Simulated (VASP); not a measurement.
CdSe, 2 atoms in the cell. It takes space group F-43m (No. 216, cubic). The conventional cell has a = 6.136 Å, b = 6.136 Å, c = 6.136 Å, α = 90.00°, β = 90.00°, γ = 90.00°. Within 3.5 Å of Cd (site symmetry -43m) lie 4 Se at 2.66 Å. Se (site symmetry -43m) has 4 Cd at 2.66 Å within 3.5 Å. 

```yaml
Program: VASP 6.6.1
Task: single point
Functional: r2SCAN
Potentials_or_basis: VASP PAW PBE potentials, release 64 (Cd, Se)
Cutoff: 550 eV
k_mesh: 6 × 6 × 6
Occupations: gaussian, width 0.001 eV
Spin: no spin polarisation
Dipole_correction: no
Further_INCAR_settings: ALGO = Normal; EDIFF = 1e-06; NBANDS = 16
```

Potentials or basis: VASP PAW PBE potentials, release 64 (Cd, Se).

Launch:

```sh
$ cat potpaw_PBE.64/Cd/POTCAR potpaw_PBE.64/Se/POTCAR > POTCAR
$ cp INCAR.step1 INCAR
$ mpirun -np 1 vasp_std > vasp.out
$ cp INCAR.step2 INCAR
$ mpirun -np 1 vasp_std > vasp.out
```

Hardware: 1 thread of Intel(R) Xeon(R) Processor (Emerald Rapids) (shared host).

**Question.** Estimate the wall time of this run.

**Answer.** It took 82 s on 1 thread of Intel(R) Xeon(R) Processor (Emerald Rapids), on a shared host, peak memory 0.22 GiB. Counts: k points 16.
